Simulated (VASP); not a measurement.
# CdS (F-43m) in VASP: single point with PBE

Aim: the single point of CdS with PBE.

All numbers are computed with VASP 6.6.1; they aren't measurements. Logs are shortened: lines on timing, memory, paths and dates and some standing lists are left out, and cuts for length are marked.

## Step 1: The cell of the first run

The structure is cubic, space group F-43m (No. 216). The conventional cell has a = 5.886 Å, b = 5.886 Å, c = 5.886 Å, α = 90.00°, β = 90.00°, γ = 90.00°. Within 3.4 Å of Cd (site symmetry -43m) lie 4 S at 2.55 Å. Within 3.4 Å of S (site symmetry -43m) lie 4 Cd at 2.55 Å.

## Step 2: Single point, PBE

File INCAR:

```
  PREC = Accurate
  ENCUT = 500
  EDIFF = 1E-6
  ISMEAR = 0
  SIGMA = 0.1
  LREAL = False
  LASPH = True
  NELM = 120
  ALGO = Normal
  ISIF = 2
  LWAVE = False
  LCHARG = True
  GGA = PE
  LELF = True
  LVHAR = True
  NBANDS = 16
  GGA_COMPAT = False
```

File KPOINTS:

```
Automatic mesh
0
Gamma
  6 6 6
```

File POSCAR:

```
CdS
1.0
    0.0000000000      2.9429534600      2.9429534600
    2.9429534600      0.0000000000      2.9429534600
    2.9429534600      2.9429534600      0.0000000000
Cd S
1 1
Direct
    0.0000000000      0.0000000000      0.0000000000
    0.7500000000      0.7500000000      0.7500000000
```

Potentials or basis: VASP PAW PBE potentials, release 64 (Cd, S).

The run is started by

```console
$ cat potpaw_PBE.64/Cd/POTCAR potpaw_PBE.64/S/POTCAR > POTCAR
$ mpirun -np 1 vasp_std > vasp.out
```

OUTCAR:

```text
PREC = Accurate
   ENCUT = 500
   EDIFF = 1E-6
   ISMEAR = 0
   LREAL = False
   LASPH = True
   NELM = 120
   ISIF = 2
   GGA = PE

 ion  position               nearest neighbor table
   1  0.000  0.000  0.000-   2 2.55   2 2.55   2 2.55   2 2.55
   2  0.750  0.750  0.750-   1 2.55   1 2.55   1 2.55   1 2.55

  LATTYP: Found a face centered cubic cell.
 ALAT       =     5.8859069200

  Lattice vectors:

 A1 = (   0.0000000000,   2.9429534600,   2.9429534600)
 A2 = (   2.9429534600,   0.0000000000,   2.9429534600)
 A3 = (   2.9429534600,   2.9429534600,   0.0000000000)

Analysis of symmetry for initial positions (statically):
=====================================================================
 Subroutine PRICEL returns:
 Original cell was already a primitive cell.

 Routine SETGRP: Setting up the symmetry group for a
 face centered cubic supercell.

 Subroutine GETGRP returns: Found 24 space group operations
 (whereof 24 operations were pure point group operations)
 out of a pool of 48 trial point group operations.

The static configuration has the point symmetry T_d .

Analysis of symmetry for dynamics (positions and initial velocities):
=====================================================================
 Subroutine PRICEL returns:
 Original cell was already a primitive cell.

 Routine SETGRP: Setting up the symmetry group for a
 face centered cubic supercell.

 Subroutine GETGRP returns: Found 24 space group operations
 (whereof 24 operations were pure point group operations)
 out of a pool of 48 trial point group operations.

The dynamic configuration has the point symmetry T_d .

 Subroutine INISYM returns: Found 24 space group operations
 (whereof 24 operations are pure point group operations),
 and found     1 'primitive' translations

----------------------------------------------------------------------------------------

                                     Primitive cell

  volume of cell :      50.9777

  direct lattice vectors                    reciprocal lattice vectors
     0.000000000  2.942953460  2.942953460    -0.169897352  0.169897352  0.169897352
     2.942953460  0.000000000  2.942953460     0.169897352 -0.169897352  0.169897352
     2.942953460  2.942953460  0.000000000     0.169897352  0.169897352 -0.169897352

  length of vectors
     4.161964697  4.161964697  4.161964697     0.294270846  0.294270846  0.294270846

  position of ions in fractional coordinates (direct lattice)
     0.000000000  0.000000000  0.000000000
     0.750000000  0.750000000  0.750000000

  ion indices of the primitive-cell ions
   primitive index   ion index
                 1           1
                 2           2

----------------------------------------------------------------------------------------

 KPOINTS: Automatic mesh

Automatic generation of k-mesh.
 Grid dimensions read from file:
 generate k-points for:    6    6    6

 Generating k-lattice:

  Cartesian coordinates                     Fractional coordinates (reciprocal lattice)
    -0.028316225  0.028316225  0.028316225     0.166666667  0.000000000  0.000000000
     0.028316225 -0.028316225  0.028316225     0.000000000  0.166666667  0.000000000
     0.028316225  0.028316225 -0.028316225     0.000000000  0.000000000  0.166666667

  Length of vectors
     0.049045141  0.049045141  0.049045141

  Shift w.r.t. Gamma in fractional coordinates (k-lattice)
     0.000000000  0.000000000  0.000000000

 Subroutine IBZKPT returns following result:
 ===========================================

 Found     16 irreducible k-points:

 Following reciprocal coordinates:
            Coordinates               Weight
  0.000000  0.000000  0.000000      1.000000
  0.166667  0.000000  0.000000      8.000000
  0.333333  0.000000  0.000000      8.000000
  0.500000  0.000000  0.000000      4.000000
  0.166667  0.166667  0.000000      6.000000
  0.333333  0.166667  0.000000     24.000000
[... 8 lines left out ...]
 -0.333333  0.333333  0.166667     24.000000
 -0.333333  0.500000  0.166667     12.000000
   k-points           NKPTS =     16   k-points in BZ     NKDIM =     16   number of bands    NBANDS=     16
   number of dos      NEDOS =    301   number of ions     NIONS =      2
   total plane-waves  NPLWV =  27000
   dimension x,y,z NGX =    30 NGY =   30 NGZ =   30
   dimension x,y,z NGXF=    60 NGYF=   60 NGZF=   60
   ions per type =               1   1
   NGX,Y,Z   is equivalent  to a cutoff of  11.98, 11.98, 11.98 a.u.
   NGXF,Y,Z  is equivalent  to a cutoff of  23.97, 23.97, 23.97 a.u.
 SYSTEM =  unknown system
   PREC   = accura    normal or accurate (medium, high low for compatibility)
   ISTART =      0    job   : 0-new  1-cont  2-samecut
   ICHARG =      2    charge: 1-file 2-atom 10-const
   ISPIN  =      1    spin polarized calculation?
   LNONCOLLINEAR =      F non collinear calculations
   LSORBIT =      F    spin-orbit coupling
   LASPH  =      T    aspherical Exc in radial PAW
   ENCUT  =  500.0 eV  36.75 Ry    6.06 a.u.   7.59  7.59  7.59*2*pi/ulx,y,z
   NELM   =    120;   NELMIN=  2; NELMDL= -5     # of ELM steps
   EDIFF  = 0.1E-05   stopping-criterion for ELM
   LREAL  =      F    real-space projection
   EDIFFG = 0.1E-04   stopping-criterion for IOM
   NSW    =      0    number of steps for IOM
   IBRION =     -1    ionic relax: 0-MD 1-quasi-New 2-CG
   NFREE  =      0    steps in history (QN), initial steepest desc. (CG)
   ISIF   =      2    stress and relaxation
   ISYM   =      2    0-nonsym 1-usesym 2-fastsym
   POTIM  = 0.5000    time-step for ionic-motion
   TEBEG  =    0.0;   TEEND  =   0.0 temperature during run
   PSTRESS=    0.0 pullay stress
   NELECT =      18.0000    total number of electrons
   NUPDOWN=      -1.0000    fix difference up-down
   EMIN   =  10.00;   EMAX   =-10.00  energy-range for DOS
   EFERMI =   0.00;   METHOD = LEGACY
   ISMEAR =     0;   SIGMA  =   0.10  broadening in eV -4-tet -1-fermi 0-gaus
   EFERMI_NEDOS =   21; number of points for ismear=-14 and -15
   IALGO  =     38    algorithm
   IMIX   =      4    mixing-type and parameters
     AMIX     =   0.40;   BMIX     =  1.00
     AMIX_MAG =   1.60;   BMIX_MAG =  1.00
  volume/ion in A,a.u.               =      25.49       172.01
  Fermi-wavevector in a.u.,A,eV,Ry     =   1.157104  2.186609 18.216690  1.338889
  Thomas-Fermi vector in A             =   2.293718
   LORBIT       =      0    0 simple, 1 ext, 2 COOP (PROOUT), +10 PAW based schemes
   GGA     = PE    functional components
   LHFCALC =     F    Hartree Fock is set to
   AEXX    =    0.0000 exact exchange contribution
   IVDW    =     0    specifies the selected vdW correction
   LEPSILON=     F    determine dielectric tensor
   LRPA    =     F    only Hartree local field effects (RPA)
 non-spin polarized calculation
 Gauss-broadening in eV      SIGMA  =   0.10
  energy-cutoff  :      500.00
  volume of cell :       50.98
 maximum number of plane-waves:      1308
   NGX = 15   NGY = 15   NGZ = 15

 number of electron      17.9999991 magnetization

 Free energy of the ion-electron system (eV)
  ---------------------------------------------------
  ext. energy  EPLUGINS =         0.00000000
  ---------------------------------------------------
  free energy    TOTEN  =        -6.13899817 eV

  energy without entropy =       -6.13899817  energy(sigma->0) =       -6.13899817

 E-fermi :   1.5210     XC(G=0):  -9.0225

 val. band max:        1.0882590975   @ k =   0.0000   0.0000   0.0000
 cond. band min:       2.1768718121   @ k =   0.0000   0.0000   0.0000
 fundamental gap:      1.0886127147
 Fermi energy:         1.5210102106

 k-point     1 :       0.0000    0.0000    0.0000
  band No.  band energies     occupation
      1     -11.1187      2.00000
      2      -6.5478      2.00000
      3      -6.5478      2.00000
      4      -6.5478      2.00000
      5      -6.1044      2.00000
      6      -6.1044      2.00000
[... 8 lines left out ...]
     15      12.5259      0.00000
     16      12.5259      0.00000

 k-point     2 :       0.1667    0.0000    0.0000
  band No.  band energies     occupation
      1     -11.0187      2.00000
      2      -6.5127      2.00000
      3      -6.5127      2.00000
      4      -6.4505      2.00000
      5      -6.1050      2.00000
      6      -6.1050      2.00000
[... 8 lines left out ...]
     15      11.7548      0.00000
     16      12.8493      0.00000

 k-point     3 :       0.3333    0.0000    0.0000
  band No.  band energies     occupation
      1     -10.8179      2.00000
      2      -6.4555      2.00000
      3      -6.4555      2.00000
      4      -6.0994      2.00000
      5      -6.0888      2.00000
      6      -6.0888      2.00000
[... 8 lines left out ...]
     15      12.1591      0.00000
     16      12.1591      0.00000

 k-point     4 :       0.5000    0.0000    0.0000
  band No.  band energies     occupation
      1     -10.7183      2.00000
      2      -6.4358      2.00000
      3      -6.4358      2.00000
      4      -6.0694      2.00000
      5      -6.0694      2.00000
      6      -5.7476      2.00000
[... 8 lines left out ...]
     15      13.5761      0.00000
     16      13.5761      0.00000
[... 172 lines left out ...]
 k-point    14 :       0.5000    0.3333    0.1667
  band No.  band energies     occupation
      1     -10.6900      2.00000
      2      -6.3718      2.00000
      3      -6.3634      2.00000
      4      -6.1905      2.00000
      5      -6.0674      2.00000
      6      -5.8245      2.00000
[... 8 lines left out ...]
     15      13.9875      0.00000
     16      14.2262      0.00000

 k-point    15 :      -0.3333    0.3333    0.1667
  band No.  band energies     occupation
      1     -10.6267      2.00000
      2      -6.3674      2.00000
      3      -6.3284      2.00000
      4      -6.1412      2.00000
      5      -6.0867      2.00000
      6      -5.5840      2.00000
[... 8 lines left out ...]
     15      13.4834      0.00000
     16      14.3163      0.00000

 k-point    16 :      -0.3333    0.5000    0.1667
  band No.  band energies     occupation
      1     -10.5957      2.00000
      2      -6.3317      2.00000
      3      -6.2958      2.00000
      4      -6.1754      2.00000
      5      -6.0650      2.00000
      6      -5.5560      2.00000
[... 8 lines left out ...]
     15      14.2064      0.00000
     16      14.3106      0.00000

------------------------ aborting loop because EDIFF is reached ----------------------------------------

  FORCE on cell =-STRESS in cart. coord.  units (eV):
  Direction    XX          YY          ZZ          XY          YZ          ZX
  --------------------------------------------------------------------------------------
  -------------------------------------------------------------------------------------
  Total        0.4701181      0.4701181      0.4701181      0.0000000      0.0000000     -0.0000000
  in kB       14.7753364     14.7753364     14.7753364      0.0000000      0.0000000     -0.0000000
  external PRESSURE =      14.7753364 kB  Pullay stress =       0.0000000 kB

 VOLUME and BASIS-vectors are now :
 -----------------------------------------------------------------------------
  energy-cutoff  :      500.00
  volume of cell :       50.98
      direct lattice vectors                 reciprocal lattice vectors
     0.000000000  2.942953460  2.942953460    -0.169897352  0.169897352  0.169897352
     2.942953460  0.000000000  2.942953460     0.169897352 -0.169897352  0.169897352
     2.942953460  2.942953460  0.000000000     0.169897352  0.169897352 -0.169897352

 POSITION                                       TOTAL-FORCE (eV/Angst)
 -----------------------------------------------------------------------------------
      0.00000      0.00000      0.00000         0.000000      0.000000     -0.000000
      4.41443      4.41443      4.41443        -0.000000      0.000000      0.000000
 -----------------------------------------------------------------------------------
    total drift:                               -0.000000     -0.000000      0.000000

  FREE ENERGIE OF THE ION-ELECTRON SYSTEM (eV)
  ---------------------------------------------------
  free  energy   TOTEN  =        -6.1389981683 eV

  energy  without entropy=       -6.1389981683  energy(sigma->0) =       -6.13899817
```

It took 21 s on 1 thread of Intel Xeon 8481C, shared host; peak memory 0.17 GiB.

Results:

* Free energy: -6.1390 eV
* Pressure: 1.5 GPa
* Band gap on the k mesh: 1.09 eV
